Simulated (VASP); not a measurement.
# Rb3Ba (I4/mmm) in VASP: settings compared, part 2 of 2

VASP 6.6.1.

## (3) Relaxation of cell and atoms, revPBE

Input file INCAR:

```
  ALGO = Fast
  EDIFF = 1E-6
  EDIFFG = -0.01
  ENCUT = 600
  GGA = RE
  IBRION = 2
  ISIF = 3
  ISMEAR = -1
  LASPH = True
  LCHARG = False
  LREAL = False
  LWAVE = False
  NELM = 60
  NSW = 60
  PREC = Accurate
  SIGMA = 0.05
```

Input file KPOINTS:

```
k-points
0
Gamma
  6 6 6
```

Input file POSCAR:

```
Rb3Ba
1.0
   -3.3714590000      3.3714590000      7.3713480000
    3.3714590000     -3.3714590000      7.3713480000
    3.3714590000      3.3714590000     -7.3713480000
Ba Rb
1 3
Direct
    0.0000000000      0.0000000000      0.0000000000
    0.5000000000      0.5000000000      0.0000000000
    0.2500000000      0.7500000000      0.5000000000
    0.7500000000      0.2500000000      0.5000000000
```

Potentials or basis: VASP PAW PBE potentials, release 64 (Ba_sv, Rb_sv).

Launch:

```sh
$ cat potpaw_PBE.64/Ba_sv/POTCAR potpaw_PBE.64/Rb_sv/POTCAR > POTCAR
$ mpirun -np 1 vasp_std > vasp.out
```

Run time: 38 min. Hardware: 1 thread of Intel Xeon 6975P-C (Granite Rapids), shared host; peak memory 0.92 GiB.

It converged, with:

```
Free energy                           : -3.7047 eV
Relaxed volume                        : 90.34 Å³/atom
Relaxed cell                          : a = 8.928 Å, b = 8.928 Å, c = 8.928 Å, α = 134.08°, β = 134.08°, γ = 66.96°
Space group after relaxing (to 0.1 Å) : I4/mmm (No. 139)
Energy gained by relaxing             : 5.7 meV/atom
Ionic steps                           : 9
Pressure after relaxing               : 0.0 GPa
Band gap on the k mesh                : zero (an odd number of electrons rules out a gap without spin polarisation)
```

Step by step:
| step | energy change (eV) | largest force (eV/Å) | pressure (GPa) | volume (Å³) |
| --- | --- | --- | --- | --- |
| 1 | 0.0000 | 0.0000 | 0.28 | 335.15 |
| 2 | -0.0106 | 0.0000 | 0.19 | 342.27 |
| 3 | -0.0204 | 0.0000 | 0.07 | 354.08 |
| 4 | -0.0147 | 0.0000 | -0.14 | 378.53 |
| 5 | -0.0221 | 0.0000 | 0.00 | 362.07 |
| 6 | -0.0221 | 0.0000 | 0.00 | 361.52 |
| 7 | -0.0222 | 0.0000 | 0.00 | 361.51 |
| 8 | -0.0224 | 0.0000 | 0.00 | 361.46 |
| 9 | -0.0228 | 0.0000 | 0.00 | 361.34 |

Final structure:
```
CELL_PARAMETERS angstrom
-3.48293 3.48293 7.44682
3.48293 -3.48293 7.44682
3.48293 3.48293 -7.44682
ATOMIC_POSITIONS crystal
Ba 0.00000 0.00000 0.00000
Rb 0.50000 0.50000 0.00000
Rb 0.25000 0.75000 0.50000
Rb 0.75000 0.25000 0.50000
```

Levels at points of the mesh, in eV from the Fermi level:
| k point | band 16 | band 17 | band 18 | band 19 | band 20 | band 21 |
| --- | --- | --- | --- | --- | --- | --- |
| (0.00, 0.00, 0.00) | -12.71 | -2.10 | 0.06 | 0.29 | 0.75 | 0.75 |
| (0.50, 0.00, 0.00) | -12.71 | -1.15 | -0.82 | 0.09 | 0.40 | 0.61 |
| (0.50, 0.50, 0.00) | -12.71 | -0.56 | -0.24 | -0.19 | -0.15 | 0.51 |
| (0.50, 0.50, 0.50) | -12.71 | -1.45 | -1.09 | 0.04 | 0.33 | 0.79 |

Caveat: the PAW data sets were made with another functional, which shifts forces and pressure a little; spin-orbit coupling is left out, which moves the levels of the heavy elements.

## (4) Single point, PBEsol

Input file INCAR:

```
SYSTEM = Rb3Ba
PREC = Accurate
ENCUT = 500
EDIFF = 1E-6
ISMEAR = -1
SIGMA = 0.05
LREAL = .FALSE.
LASPH = .TRUE.
NELM = 120
ALGO = Normal
ISIF = 2
LWAVE = .FALSE.
LCHARG = .TRUE.
GGA = PS
LELF = .TRUE.
LVHAR = .TRUE.
NBANDS = 26
GGA_COMPAT = .FALSE.
```

Input file KPOINTS:

```
regular mesh
0
G
  6 6 6
  0 0 0
```

POSCAR is that of step 3.

Potentials or basis: VASP PAW PBE potentials, release 64 (Ba_sv, Rb_sv).

Launch:

```sh
$ cat potpaw_PBE.64/Ba_sv/POTCAR potpaw_PBE.64/Rb_sv/POTCAR > POTCAR
$ mpirun -np 1 vasp_std > vasp.out
```

OUTCAR:

```text
SYSTEM = Rb3Ba
   PREC = Accurate
   ENCUT = 500
   EDIFF = 1E-6
   ISMEAR = -1
   LREAL = .FALSE.
   LASPH = .TRUE.
   NELM = 120
   ISIF = 2
   GGA = PS

 ion  position               nearest neighbor table
   1  0.000  0.000  0.000-   2 4.77   2 4.77   2 4.77   2 4.77   4 5.00   3 5.00   4 5.00   3 5.00
                             4 5.00   4 5.00   3 5.00   3 5.00
   2  0.500  0.500  0.000-   1 4.77   1 4.77   1 4.77   1 4.77   4 5.00   3 5.00   4 5.00   3 5.00
                             3 5.00   3 5.00   4 5.00   4 5.00
   3  0.250  0.750  0.500-   4 4.77   4 4.77   4 4.77   4 4.77   2 5.00   1 5.00   2 5.00   1 5.00
                             1 5.00   1 5.00   2 5.00   2 5.00
   4  0.750  0.250  0.500-   3 4.77   3 4.77   3 4.77   3 4.77   2 5.00   1 5.00   2 5.00   1 5.00
                             2 5.00   2 5.00   1 5.00   1 5.00

  LATTYP: Found a body centered tetragonal cell.
 ALAT       =     6.7429180000
 C/A-ratio  =     2.1863970465

  Lattice vectors:

 A1 = (  -3.3714590000,   3.3714590000,   7.3713480000)
 A2 = (   3.3714590000,  -3.3714590000,   7.3713480000)
 A3 = (   3.3714590000,   3.3714590000,  -7.3713480000)

Analysis of symmetry for initial positions (statically):
[... 178 lines left out ...]
 val. band max:        0.2121240165   @ k =   0.0000   0.0000   0.0000
 cond. band min:       0.2179440694   @ k =   0.5000   0.5000   0.3333
 fundamental gap:      0.0058200528
 Fermi energy:         0.2143972967

 k-point     1 :       0.0000    0.0000    0.0000
  band No.  band energies     occupation
      1     -29.8111      2.00000
      2     -28.3158      2.00000
      3     -28.3100      2.00000
      4     -28.2414      2.00000
      5     -14.9140      2.00000
      6     -14.9057      2.00000
[... 685 lines left out ...]
     25       1.9124      0.00000
     26       1.9839      0.00000

 [... further k-points ...]

------------------------ aborting loop because EDIFF is reached ----------------------------------------

  FORCE on cell =-STRESS in cart. coord.  units (eV):
  Direction    XX          YY          ZZ          XY          YZ          ZX
  --------------------------------------------------------------------------------------
  -------------------------------------------------------------------------------------
  Total       -0.4546163     -0.4546163     -0.5806582      0.0000000     -0.0000000      0.0000000
  in kB       -2.1732660     -2.1732660     -2.7758019      0.0000000     -0.0000000      0.0000000
  external PRESSURE =      -2.3741113 kB  Pullay stress =       0.0000000 kB

 VOLUME and BASIS-vectors are now :
 -----------------------------------------------------------------------------
  energy-cutoff  :      500.00
  volume of cell :      335.15
      direct lattice vectors                 reciprocal lattice vectors
    -3.371459000  3.371459000  7.371348000     0.000000000  0.148303746  0.067830199
     3.371459000 -3.371459000  7.371348000     0.148303746  0.000000000  0.067830199
     3.371459000  3.371459000 -7.371348000     0.148303746  0.148303746  0.000000000

 POSITION                                       TOTAL-FORCE (eV/Angst)
 -----------------------------------------------------------------------------------
      0.00000      0.00000      0.00000         0.000000      0.000000      0.000000
      0.00000      0.00000      7.37135         0.000000      0.000000      0.000000
      3.37146     -0.00000      3.68567        -0.000000      0.000000     -0.000000
     -0.00000      3.37146      3.68567         0.000000     -0.000000      0.000000
 -----------------------------------------------------------------------------------
    total drift:                               -0.000000     -0.000000     -0.000000

  FREE ENERGIE OF THE ION-ELECTRON SYSTEM (eV)
  ---------------------------------------------------
  free  energy   TOTEN  =        -4.6377791032 eV

  energy  without entropy=       -4.5877749110  energy(sigma->0) =       -4.61277701
```

stdout:

```text
POSCAR found type information on POSCAR BaRb
 POSCAR found :  2 types and       4 ions
 scaLAPACK will be used
 -----------------------------------------------------------------------------
|                                                                             |
|                                                                             |
|     You enforced a specific xc type in the INCAR file but a different       |
|     I HOPE YOU KNOW WHAT YOU ARE DOING!                                     |
|                                                                             |
 -----------------------------------------------------------------------------

 LDA part: xc-table for (Slater+PW92), standard interpolation
 POSCAR, INCAR and KPOINTS ok, starting setup
 FFT: planning ... GRIDC
 FFT: planning ... GRID_SOFT
 FFT: planning ... GRID
 WAVECAR not read
 entering main loop
```

Run time: 5.5 min. Hardware: 1 thread of Intel Xeon (Emerald Rapids), shared host; peak memory 0.69 GiB.

Results:

* Free energy: -4.6378 eV
* Pressure: -0.2 GPa
* Band gap on the k mesh: zero (an odd number of electrons rules out a gap without spin polarisation)

Levels at points of the mesh, in eV from the Fermi level:
| k point | band 16 | band 17 | band 18 | band 19 | band 20 | band 21 |
| --- | --- | --- | --- | --- | --- | --- |
| (0.00, 0.00, 0.00) | -12.54 | -2.20 | 0.00 | 0.27 | 0.81 | 0.81 |
| (0.50, 0.00, 0.00) | -12.55 | -1.15 | -0.83 | 0.10 | 0.43 | 0.63 |
| (0.50, 0.50, 0.00) | -12.54 | -0.52 | -0.23 | -0.20 | -0.18 | 0.63 |
| (0.50, 0.50, 0.50) | -12.55 | -1.50 | -1.15 | 0.02 | 0.34 | 0.80 |

Caveat: the PAW data sets were made with another functional, which shifts forces and pressure a little; spin-orbit coupling is left out, which moves the levels of the heavy elements.

## (5) The runs side by side

| task | level | cell | cutoff (eV) | gap on the mesh (eV) | pressure (GPa) | relaxed volume (Å³/atom) |
| --- | --- | --- | --- | --- | --- | --- |
| relaxation of cell and atoms | RPBE | relaxed | 600 | none | 0.0 | 91.85 |
| relaxation of cell and atoms | revPBE | relaxed | 600 | none | 0.0 | 90.34 |
| single point | PBEsol | as given | 500 | none | -0.2 | - |

Alike in all rows: potentials or basis VASP PAW PBE potentials, release 64 (Ba_sv, Rb_sv); no spin polarisation; k mesh 6 × 6 × 6; smearing fermi-dirac 0.05 eV.

Caveats: the PAW data sets were made with another functional, which shifts forces and pressure a little; spin-orbit coupling is left out, which moves the levels of the heavy elements.

Absolute energies hang on the potentials; compare differences alone.
